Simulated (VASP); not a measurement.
# SiC (Imm2) in VASP: single point with HSE06

Aim: the single point of SiC with HSE06.

Everything below comes from runs of VASP 6.6.1. Logs are shortened: lines on timing, memory, paths and dates and some standing lists are left out, and cuts for length are marked.

## Step 1: The cell of the first run

It takes space group Imm2 (No. 44, orthorhombic). The conventional cell has a = 3.005 Å, b = 3.155 Å, c = 4.356 Å, α = 90.00°, β = 90.00°, γ = 90.00°. Si (site symmetry mm2) has 4 C at 1.87 to 1.91 Å within 2.5 Å. C (site symmetry mm2) has 4 Si at 1.87 to 1.91 Å within 2.5 Å.

## Step 2: Single point, HSE06 (shear xy strain -4.9%)

POSCAR reads:

```
SiC
1.0
   -0.0530355747      2.1780523476      2.1780523476
    2.1780523476     -0.0530355747      2.1780523476
    2.1250167730      2.1250167730      0.0000000000
Si C
1 1
Direct
   -0.0021675931     -0.0021675931      0.0021675931
    0.2521675931      0.2521675931      0.2478324069
```

INCAR.step1 reads:

```
SYSTEM = SiC
PREC = Accurate
ENCUT = 520
EDIFF = 1E-5
ISMEAR = 0
SIGMA = 0.01
LREAL = .FALSE.
LASPH = .TRUE.
NELM = 60
ALGO = Normal
ISIF = 2
LWAVE = .TRUE.
LCHARG = .FALSE.
NBANDS = 11
GGA = PE
```

INCAR.step2 reads:

```
SYSTEM = SiC
PREC = Accurate
ENCUT = 520
EDIFF = 1E-6
ISMEAR = 0
SIGMA = 0.01
LREAL = .FALSE.
LASPH = .TRUE.
NELM = 60
ALGO = Normal
ISIF = 2
LWAVE = .FALSE.
LCHARG = .FALSE.
GGA = PE
LHFCALC = .TRUE.
HFSCREEN = 0.2079
PRECFOCK = Normal
NBANDS = 11
ISTART = 1
```

KPOINTS reads:

```
regular mesh
0
G
  8 8 8
  0 0 0
```

Potentials or basis: VASP PAW PBE potentials, release 64 (Si, C).

The run is started by

```
$ cat potpaw_PBE.64/Si/POTCAR potpaw_PBE.64/C/POTCAR > POTCAR
$ cp INCAR.step1 INCAR
$ mpirun -np 1 vasp_std > vasp.out
$ cp INCAR.step2 INCAR
$ mpirun -np 1 vasp_std > vasp.out
```

OUTCAR:

```text
SYSTEM = SiC
   PREC = Accurate
   ENCUT = 520
   EDIFF = 1E-6
   ISMEAR = 0
   LREAL = .FALSE.
   LASPH = .TRUE.
   NELM = 60
   ISIF = 2
   GGA = PE
   LHFCALC = .TRUE.
   HFSCREEN = 0.2079
   PRECFOCK = Normal
   ISTART = 1

 ion  position               nearest neighbor table
   1  0.998  0.998  0.002-   2 1.87   2 1.87   2 1.91   2 1.91
   2  0.252  0.252  0.248-   1 1.87   1 1.87   1 1.91   1 1.91

  LATTYP: Found a body centered orthorhombic cell.
 ALAT       =     3.0052275406
 B/A-ratio  =     1.0499154410
 C/A-ratio  =     1.4495091091

  Lattice vectors:

 A1 = (   0.0530355747,  -2.1780523476,  -2.1780523476)
 A2 = (  -0.0530355746,   2.1780523477,  -2.1780523476)
 A3 = (   2.1780523476,  -0.0530355747,   2.1780523476)

Analysis of symmetry for initial positions (statically):
=====================================================================
 Subroutine PRICEL returns:
 Original cell was already a primitive cell.

 Routine SETGRP: Setting up the symmetry group for a
 body centered orthorhombic supercell.

 Subroutine GETGRP returns: Found  4 space group operations
 (whereof  4 operations were pure point group operations)
 out of a pool of  8 trial point group operations.

The static configuration has the point symmetry C_2v.

Analysis of symmetry for dynamics (positions and initial velocities):
=====================================================================
 Subroutine PRICEL returns:
 Original cell was already a primitive cell.

 Routine SETGRP: Setting up the symmetry group for a
 body centered orthorhombic supercell.

 Subroutine GETGRP returns: Found  4 space group operations
 (whereof  4 operations were pure point group operations)
 out of a pool of  8 trial point group operations.

The dynamic configuration has the point symmetry C_2v.

 Subroutine INISYM returns: Found  4 space group operations
 (whereof  4 operations are pure point group operations),
 and found     1 'primitive' translations

----------------------------------------------------------------------------------------

                                     Primitive cell

  volume of cell :      20.6527

  direct lattice vectors                    reciprocal lattice vectors
    -0.053035575  2.178052348  2.178052348    -0.224105915  0.224105915  0.229562894
     2.178052348 -0.053035575  2.178052348     0.224105915 -0.224105915  0.229562894
     2.125016773  2.125016773  0.000000000     0.235292260  0.235292260 -0.229562894

  length of vectors
     3.080687720  3.080687720  3.005227541     0.391338785  0.391338785  0.404257366

  position of ions in fractional coordinates (direct lattice)
     0.997832407  0.997832407  0.002167593
     0.252167593  0.252167593  0.247832407

  ion indices of the primitive-cell ions
   primitive index   ion index
                 1           1
                 2           2

----------------------------------------------------------------------------------------

 KPOINTS: regular mesh

Automatic generation of k-mesh.
 Grid dimensions read from file:
 generate k-points for:    8    8    8

 Generating k-lattice:

  Cartesian coordinates                     Fractional coordinates (reciprocal lattice)
    -0.028013239  0.028013239  0.028695362     0.125000000  0.000000000  0.000000000
     0.028013239 -0.028013239  0.028695362     0.000000000  0.125000000  0.000000000
     0.029411533  0.029411533 -0.028695362     0.000000000  0.000000000  0.125000000

  Length of vectors
     0.048917348  0.048917348  0.050532171

  Shift w.r.t. Gamma in fractional coordinates (k-lattice)
     0.000000000  0.000000000  0.000000000

 Subroutine IBZKPT returns following result:
 ===========================================

 Found     95 irreducible k-points:

 Following reciprocal coordinates:
            Coordinates               Weight
  0.000000  0.000000  0.000000      1.000000
  0.125000  0.000000  0.000000      4.000000
  0.250000  0.000000  0.000000      4.000000
  0.375000  0.000000  0.000000      4.000000
  0.500000  0.000000  0.000000      2.000000
  0.125000  0.125000  0.000000      2.000000
[... 16 lines left out ...]
  0.125000  0.000000  0.125000      4.000000
  0.250000  0.000000  0.125000      8.000000
 [... further k-points ...]
   k-points           NKPTS =     95   k-points in BZ     NKDIM =    512   number of bands    NBANDS=     11
   number of dos      NEDOS =    301   number of ions     NIONS =      2
   total plane-waves  NPLWV =  13824
   dimension x,y,z NGX =    24 NGY =   24 NGZ =   24
   dimension x,y,z NGXF=    48 NGYF=   48 NGZF=   48
   ions per type =               1   1
   NGX,Y,Z   is equivalent  to a cutoff of  12.95, 12.95, 13.28 a.u.
   NGXF,Y,Z  is equivalent  to a cutoff of  25.90, 25.90, 26.55 a.u.
 SYSTEM =  SiC
   PREC   = accura    normal or accurate (medium, high low for compatibility)
   ISTART =      1    job   : 0-new  1-cont  2-samecut
   ICHARG =      0    charge: 1-file 2-atom 10-const
   ISPIN  =      1    spin polarized calculation?
   LNONCOLLINEAR =      F non collinear calculations
   LSORBIT =      F    spin-orbit coupling
   LASPH  =      T    aspherical Exc in radial PAW
   ENCUT  =  520.0 eV  38.22 Ry    6.18 a.u.   5.73  5.73  5.59*2*pi/ulx,y,z
   NELM   =     60;   NELMIN=  2; NELMDL=  0     # of ELM steps
   EDIFF  = 0.1E-05   stopping-criterion for ELM
   LREAL  =      F    real-space projection
   EDIFFG = 0.1E-04   stopping-criterion for IOM
   NSW    =      0    number of steps for IOM
   IBRION =     -1    ionic relax: 0-MD 1-quasi-New 2-CG
   NFREE  =      0    steps in history (QN), initial steepest desc. (CG)
   ISIF   =      2    stress and relaxation
   ISYM   =      3    0-nonsym 1-usesym 2-fastsym
   POTIM  = 0.5000    time-step for ionic-motion
   TEBEG  =    0.0;   TEEND  =   0.0 temperature during run
   PSTRESS=    0.0 pullay stress
   NELECT =       8.0000    total number of electrons
   NUPDOWN=      -1.0000    fix difference up-down
   EMIN   =  10.00;   EMAX   =-10.00  energy-range for DOS
   EFERMI =   0.00;   METHOD = LEGACY
   ISMEAR =     0;   SIGMA  =   0.01  broadening in eV -4-tet -1-fermi 0-gaus
   EFERMI_NEDOS =   21; number of points for ismear=-14 and -15
   IALGO  =     38    algorithm
   IMIX   =      1    mixing-type and parameters
     AMIX     =   0.40;   BMIX     =  1.00
     AMIX_MAG =   1.60;   BMIX_MAG =  1.00
  volume/ion in A,a.u.               =      10.33        69.69
  Fermi-wavevector in a.u.,A,eV,Ry     =   1.193381  2.255163 19.376842  1.424158
  Thomas-Fermi vector in A             =   2.329396
   LORBIT       =      0    0 simple, 1 ext, 2 COOP (PROOUT), +10 PAW based schemes
   GGA     = PE    functional components
   LHFCALC =     T    Hartree Fock is set to
   PRECFOCK=normal    Normal, Fast or Accurate (Low or Medium for compatibility)
   ENCUT4O =  -1.0   cutoff for four orbital integrals eV
   NKREDX  =     1    reduce k-point grid by
   NKREDY  =     1    reduce k-point grid by
   NKREDZ  =     1    reduce k-point grid by
   AEXX    =    0.2500 exact exchange contribution
   HFSCREEN=    0.2079 screening length (either q_TF or 0.3 A-1)
   HFSCREENC=   0.2079 screening length for correlation (either q_TF or 0.3 A-1)
   ENCUTFOCK=  -1.0 apply spherical cutoff to Coloumb kernel
   IVDW    =     0    specifies the selected vdW correction
   LEPSILON=     F    determine dielectric tensor
   LRPA    =     F    only Hartree local field effects (RPA)
 non-spin polarized calculation
 Gauss-broadening in eV      SIGMA  =   0.01
  energy-cutoff  :      520.00
  volume of cell :       20.65
 maximum number of plane-waves:       567
  NGX = 18; NGY = 18; NGZ = 18

 number of electron       8.0000000 magnetization

 Free energy of the ion-electron system (eV)
  ---------------------------------------------------
  ext. energy  EPLUGINS =         0.00000000
  ---------------------------------------------------
  free energy    TOTEN  =       -17.38384346 eV

  energy without entropy =      -17.38384346  energy(sigma->0) =      -17.38384346

 E-fermi :   7.8511     XC(G=0):  -9.3640

 val. band max:        7.7562283962   @ k =   0.0000   0.0000   0.0000
 cond. band min:       9.6289160352   @ k =   0.5000   0.5000   0.0000
 fundamental gap:      1.8726876389
 Fermi energy:         7.8510668805

 k-point     1 :       0.0000    0.0000    0.0000
  band No.  band energies     occupation
      1      -9.4906      2.00000
      2       7.2999      2.00000
      3       7.4945      2.00000
      4       7.7562      2.00000
      5      14.6308      0.00000
      6      15.5686      0.00000
      7      16.5707      0.00000
      8      16.6862      0.00000
      9      23.5812      0.00000
     10      23.6512      0.00000
     11      25.5095      0.00000

 k-point     2 :       0.1250    0.0000    0.0000
  band No.  band energies     occupation
      1      -9.1710      2.00000
      2       5.6938      2.00000
      3       7.2468      2.00000
      4       7.5461      2.00000
      5      15.2302      0.00000
      6      16.1350      0.00000
      7      16.8025      0.00000
      8      17.0137      0.00000
      9      22.2436      0.00000
     10      22.5708      0.00000
     11      25.1822      0.00000

 k-point     3 :       0.2500    0.0000    0.0000
  band No.  band energies     occupation
      1      -8.2381      2.00000
      2       2.5951      2.00000
      3       6.8660      2.00000
      4       7.1099      2.00000
      5      14.9849      0.00000
      6      16.6492      0.00000
      7      17.1814      0.00000
      8      18.2917      0.00000
      9      21.9074      0.00000
     10      22.6099      0.00000
     11      24.2698      0.00000
[... 267 lines left out ...]
 k-point    23 :       0.1250    0.0000    0.1250
  band No.  band energies     occupation
      1      -9.0478      2.00000
      2       6.2481      2.00000
      3       6.7421      2.00000
      4       6.8401      2.00000
      5      14.8401      0.00000
      6      15.7786      0.00000
      7      17.3098      0.00000
      8      17.6441      0.00000
      9      20.4173      0.00000
     10      24.0744      0.00000
     11      26.8531      0.00000

 k-point    24 :       0.2500    0.0000    0.1250
  band No.  band energies     occupation
      1      -8.3245      2.00000
      2       3.7461      2.00000
      3       6.1746      2.00000
      4       6.5513      2.00000
      5      14.4956      0.00000
      6      16.6260      0.00000
      7      17.8746      0.00000
      8      18.1573      0.00000
      9      20.5009      0.00000
     10      24.0528      0.00000
     11      26.5035      0.00000

 [... further k-points ...]
[... 5 lines left out ...]
  --------------------------------------------------------------------------------------
  -------------------------------------------------------------------------------------
  Total       -0.1241357     -0.1241357     -0.1968476      1.6373765      0.0000000      0.0000000
  in kB       -9.6300813     -9.6300813    -15.2708517    127.0228284      0.0000000      0.0000000
  external PRESSURE =     -11.5103381 kB  Pullay stress =       0.0000000 kB

 VOLUME and BASIS-vectors are now :
 -----------------------------------------------------------------------------
  energy-cutoff  :      520.00
  volume of cell :       20.65
      direct lattice vectors                 reciprocal lattice vectors
    -0.053035575  2.178052348  2.178052348    -0.224105915  0.224105915  0.229562894
     2.178052348 -0.053035575  2.178052348     0.224105915 -0.224105915  0.229562894
     2.125016773  2.125016773  0.000000000     0.235292260  0.235292260 -0.229562894

 POSITION                                       TOTAL-FORCE (eV/Angst)
 -----------------------------------------------------------------------------------
      2.12502      2.12502      4.34666         0.000000      0.000000     -0.013359
      1.06251      1.06251      1.09847        -0.000000     -0.000000      0.013359
 -----------------------------------------------------------------------------------
    total drift:                               -0.000000     -0.000000     -0.000102

  FREE ENERGIE OF THE ION-ELECTRON SYSTEM (eV)
  ---------------------------------------------------
  free  energy   TOTEN  =       -17.3838434587 eV

  energy  without entropy=      -17.3838434587  energy(sigma->0) =      -17.38384346
```

Wall time 74 min (1 thread of Oxide Virtual Turin-like, shared host); peak memory 0.23 GiB.

Results:

* Free energy: -17.3838 eV
* Pressure: -1.2 GPa
* Largest force: 0.013 eV/Å
* Band gap on the k mesh: 1.87 eV (least direct gap 5.16 eV)

Forces on the atoms (eV/Å):
```
Si   0.000  0.000 -0.013
C    0.000  0.000  0.013
```

Caveat: the cell differs from its parent crystal (shear xy strain -4.9%); the PAW data sets were made with another functional, which shifts forces and pressure a little. A k mesh can miss the band edges.
